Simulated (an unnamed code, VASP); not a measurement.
YZr2 in VASP and in the unnamed code

```
Y Zr
1.0
     5.80306    0.00000    0.00000
     0.00000    5.80306    0.00000
     0.00000    0.00000    3.73776
Y Zr
2 4
Direct
  0.00000 0.00000 0.00000
  0.50000 0.50000 0.50000
  0.30600 0.30600 0.00000
  0.19400 0.80600 0.50000
  0.69400 0.69400 0.00000
  0.80600 0.19400 0.50000
```

Alike in both runs: task single point; functional PBE; k mesh 4 × 4 × 6; occupations gaussian, width 0.1 eV; no spin polarisation.

|  | VASP | unnamed code |
| --- | --- | --- |
| version | VASP 6.6.1 | unnamed code |
| potentials or method | VASP PAW PBE potentials, release 64 (Y_sv, Zr_sv) | scalar-relativistic, plane waves, PAW |
| plane-wave cutoff (eV) | 520 | 420 |
| valence electrons in the cell | 70 | 70 |

|  | VASP | unnamed code | unnamed code less VASP |
| --- | --- | --- | --- |
| gap on the k mesh at the Fermi level (eV) | none | none | - |
| pressure (GPa) | 26.9 | 26.4 | -0.50 |
| traceless stress, the component that is largest in VASP (GPa) | 7.71 | 7.54 | -0.173 |
| rms of the force components (eV/Å) | 0.709 | 0.690 | -0.0191 |

Atom by atom the forces differ by 0.019 eV/Å (rms over components). A gap of «none» marks a metal or a gap that the smearing closes. With one functional, cell and mesh, what is left measures potentials, basis and numerics.

Run times:

|  | VASP | unnamed code |
| --- | --- | --- |
| wall time | not given | 7.5 s |
| run on | 1 core | 1 thread |
| processor | Intel Xeon Platinum 8488C (Sapphire Rapids) | Arm Neoverse V1 |
| launch command | `mpirun -np 1 vasp_std > vasp.out` | `dft run input.yaml --threads 1 --pin off --max-ram 2560MiB --backend cpu --events-out ev --progress --plain --runs-dir out` |

Each time is that of a single run on a shared host, so it is rough. A time includes anything else that the run computed. The unnamed code was a development build.
